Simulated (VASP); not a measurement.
Here is a VASP 6.6.1 calculation.

File INCAR:

```
ALGO = Normal ; DIPOL = 0.5 0.5 0.500
EDIFF = 1E-6 ; ENCUT = 400
GGA = PE ; GGA_COMPAT = False
IDIPOL = 3 ; ISIF = 2
ISMEAR = 0 ; IVDW = 12
LASPH = True ; LCHARG = True
LDIPOL = True ; LELF = True
LREAL = False ; LVACPOTAV = True
LVHAR = True ; LWAVE = False
NBANDS = 20 ; NELM = 120
NELMDL = -8 ; PREC = Accurate
SIGMA = 0.02
```

Contents of KPOINTS:

```
k-points
0
Gamma
  9 9 1
```

The input POSCAR:

```
Te2W
1.0
    3.3340000000      0.0000000000      0.0000000000
   -1.6670000000      2.8873286962      0.0000000000
    0.0000000000      0.0000000000     32.0000000000
W Te
1 2
Direct
    0.0000000000      0.0000000000      0.5000000000
    0.3333333333      0.6666666667      0.5532968750
    0.3333333333      0.6666666667      0.4467031250
```

Potentials or basis: VASP PAW PBE potentials, release 64 (W_sv, Te).

Run with:

```sh
$ cat potpaw_PBE.64/W_sv/POTCAR potpaw_PBE.64/Te/POTCAR > POTCAR
$ mpirun -np 1 vasp_std > vasp.out
```

Task: What does it give for the dispersion energy per atom?

Result: -0.444 eV.

Task: Estimate the ionisation potential of the upper face.

Result: 4.90 eV.

Task: What does it give for the largest force?

Result: 3.738 eV/Å.

Task: What does it give for the band gap on the k mesh?

Result: 1.44 eV.

Forces on the atoms (eV/Å):
```
W    0.000  0.000  0.000
Te   0.000  0.000  3.738
Te   0.000  0.000 -3.738
```

Caveat: spin-orbit coupling is left out, which moves the levels of the heavy elements.

Cost: the PBE+D3(BJ) single point behind this (3 atoms in its input) took 2.9 min of wall time on one MPI rank of Intel Xeon 8481C. The host was shared with other jobs, which can slow a run.
